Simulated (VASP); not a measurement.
Set up this calculation in VASP 6.6.1, as the native input.

```yaml
Task: single point
Functional: r2SCAN
Potentials_or_basis: VASP PAW PBE potentials, release 64 (Ti_sv, O)
Cutoff: 520 eV
k_mesh: 18 × 18 × 14
Occupations: gaussian, width 0.1 eV
Spin: no spin polarisation
Dipole_correction: no
Further_INCAR_settings: ALGO = Normal; EDIFF = 1e-06; NBANDS = 16
```

TiO:

```
CELL_PARAMETERS angstrom
2.80356 0.00000 0.00000
-1.40178 2.42795 0.00000
0.00000 0.00000 2.81862
ATOMIC_POSITIONS crystal
Ti 0.66667 0.33333 0.00000
O 0.00000 0.00000 0.50000
```

The input as run:

POSCAR

```
TiO
1.0
    2.8035559925      0.0000000000      0.0000000000
   -1.4017779962      2.4279507104      0.0000000000
    0.0000000000      0.0000000000      2.8186160490
Ti O
1 1
Direct
    0.6666666667      0.3333333333      0.0000000000
    0.0000000000      0.0000000000      0.5000000000
```

INCAR.step1

```
ALGO = Normal
EDIFF = 1E-4
ENCUT = 520
GGA = PE
ISMEAR = 0
LASPH = T
LCHARG = F
LREAL = F
LWAVE = T
NBANDS = 16
NELM = 100
PREC = Accurate
SIGMA = 0.1
```

INCAR.step2

```
ALGO = Normal
EDIFF = 1E-6
ENCUT = 520
ISIF = 2
ISMEAR = 0
ISTART = 1
LASPH = T
LCHARG = F
LMIXTAU = T
LREAL = F
LWAVE = F
METAGGA = R2SCAN
NBANDS = 16
NELM = 100
PREC = Accurate
SIGMA = 0.1
```

KPOINTS

```
k-points
0
Gamma
  18 18 14
```

Potentials or basis: VASP PAW PBE potentials, release 64 (Ti_sv, O).

The run is started by

```console
$ cat potpaw_PBE.64/Ti_sv/POTCAR potpaw_PBE.64/O/POTCAR > POTCAR
$ cp INCAR.step1 INCAR
$ mpirun -np 1 vasp_std > vasp.out
$ cp INCAR.step2 INCAR
$ mpirun -np 1 vasp_std > vasp.out
```

It gave:

```
Pressure               : 1.8 GPa
Band gap on the k mesh : zero (bands 9 and 10 overlap by 0.03 eV)
```

Caveat: the PAW data sets were made with another functional, which shifts forces and pressure a little; semilocal functionals often make such compounds metallic where correlation or magnetic order opens a gap, which also shifts bond lengths.

Run time: 3.1 min on 1 thread of Intel(R) Xeon(R) Platinum 8488C (Sapphire Rapids), with other jobs on the host, peak memory 0.22 GiB.
